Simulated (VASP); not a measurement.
BaHfO3, 5 atoms in the cell. The structure is tetragonal, space group P4/mmm (No. 123). Conventional cell: a = 4.344 Å, b = 4.344 Å, c = 4.102 Å, α = 90.00°, β = 90.00°, γ = 90.00°. Ba (site symmetry 4/mmm) has 12 O at 2.99 to 3.07 Å and 8 Hf at 3.69 Å within 3.9 Å. Hf (site symmetry 4/mmm) has 6 O at 2.05 to 2.17 Å within 2.7 Å. O (site symmetry 4/mmm) has 2 Hf at 2.05 Å within 2.7 Å. Within 3.1 Å of O (site symmetry mmm) lie 2 Hf at 2.17 Å and 4 Ba at 2.99 Å and 8 O at 2.99 to 3.07 Å.  This cell differs from its parent crystal: epitaxial xy strain +4.0%.

* Program: VASP 6.6.1
* Task: single point
* Functional: HSE06
* Potentials or basis: VASP PAW PBE potentials, release 64 (Ba_sv, Hf_pv, O)
* Cutoff: 520 eV
* k mesh: 4 × 4 × 4
* Occupations: gaussian, width 0.01 eV
* Spin: no spin polarisation
* Dipole correction: no
* Grid for exact exchange (PRECFOCK): Fast
* Further INCAR settings: ALGO = Normal; EDIFF = 1e-06; NBANDS = 27
* Share of exact exchange: 0.25
* Screening parameter: 0.2079 1/Å

Potentials or basis: VASP PAW PBE potentials, release 64 (Ba_sv, Hf_pv, O).

Launch:

```bash
$ cat potpaw_PBE.64/Ba_sv/POTCAR potpaw_PBE.64/Hf_pv/POTCAR potpaw_PBE.64/O/POTCAR > POTCAR
$ cp INCAR.step1 INCAR
$ mpirun -np 2 vasp_std > vasp.out
$ cp INCAR.step2 INCAR
$ mpirun -np 2 vasp_std > vasp.out
```

Hardware: 2 MPI ranks on Intel(R) Xeon(R) 6975P-C (Granite Rapids), with other jobs on the host.

Problem. Estimate the wall time of this run.

Solution. It took 10 min on 2 MPI ranks on Intel(R) Xeon(R) 6975P-C (Granite Rapids), with other jobs on the host, peak memory 0.32 GiB a rank. Counts: k points 18.
